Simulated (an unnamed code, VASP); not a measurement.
**V in VASP and in the unnamed code**

INCAR

```
PREC = Accurate
ENCUT = 520
EDIFF = 1E-6
ISMEAR = -1
SIGMA = 0.1
LREAL = False
LASPH = True
NELM = 80
ALGO = Normal
ISIF = 2
LWAVE = False
LCHARG = False
GGA = PS
NBANDS = 34
```

Contents of KPOINTS:

```
Automatic mesh
0
Gamma
  16 16 4
```

File POSCAR:

```
V
1.0
    2.6558482536      0.0000000000      0.0000000000
   -1.3279241268      2.3000320562      0.0000000000
    0.0000000000      0.0000000000      9.4378495494
V
4
Direct
    0.0000000000      1.0000000000      1.0000000000
    0.0000000000      1.0000000000      0.5000000000
    0.3333333333      0.6666666667      0.2500000000
    0.6666666667      0.3333333333      0.7500000000
```

Input for the unnamed code:

```yaml
crystal:
  lattice:
    - [2.6558482536, 0.0, 0.0]
    - [-1.3279241268, 2.3000320562, 0.0]
    - [0.0, 0.0, 9.4378495494]
  atoms:
    - { symbol: V, position: [0.0, 1.0, 1.0] }
    - { symbol: V, position: [0.0, 1.0, 0.5] }
    - { symbol: V, position: [0.3333333333, 0.6666666667, 0.25] }
    - { symbol: V, position: [0.6666666667, 0.3333333333, 0.75] }
hamiltonian:
  xc: pbesol
  pseudopotentials:
    kind: paw
    paw:
      V: "pseudopotentials/V.paw"
basis:
  ecutwfc: 420
  fft_grid_basis: typed
kpoints:
  mp_grid: { grid: [16, 16, 4], shift: [0, 0, 0] }
magnetization:
  spin_polarized: false
scf:
  occupations: { method: fermi_dirac, width: 0.1 }
  lower_state_search: "off"
output:
  stress: true
  write_density: true
  write_potential: true
  elf: true
  volumetric_format: npy
```

Alike in both runs: task single point; functional PBEsol; k mesh 16 × 16 × 4; occupations fermi-dirac, width 0.1 eV; no spin polarisation.

```csv
,VASP,unnamed code
version,VASP 6.6.1,unnamed code
potentials or method,"VASP PAW PBE potentials, release 64 (V_sv)","plane waves (420 eV) with PAW, scalar-relativistic"
plane-wave cutoff (eV),520,420
valence electrons in the cell,52,52
```

|  | VASP | unnamed code | unnamed code less VASP |
| --- | --- | --- | --- |
| pressure (GPa) | -12.2 | -12.4 | -0.16 |
| traceless stress, the component that is largest in VASP (GPa) | -0.27 | -0.32 | -0.047 |

VASP's potentials were made for PBE, not for PBEsol, and the unnamed code warns of the same on its side. The functional is the same, so the differences come from potentials, cutoffs and numerics.
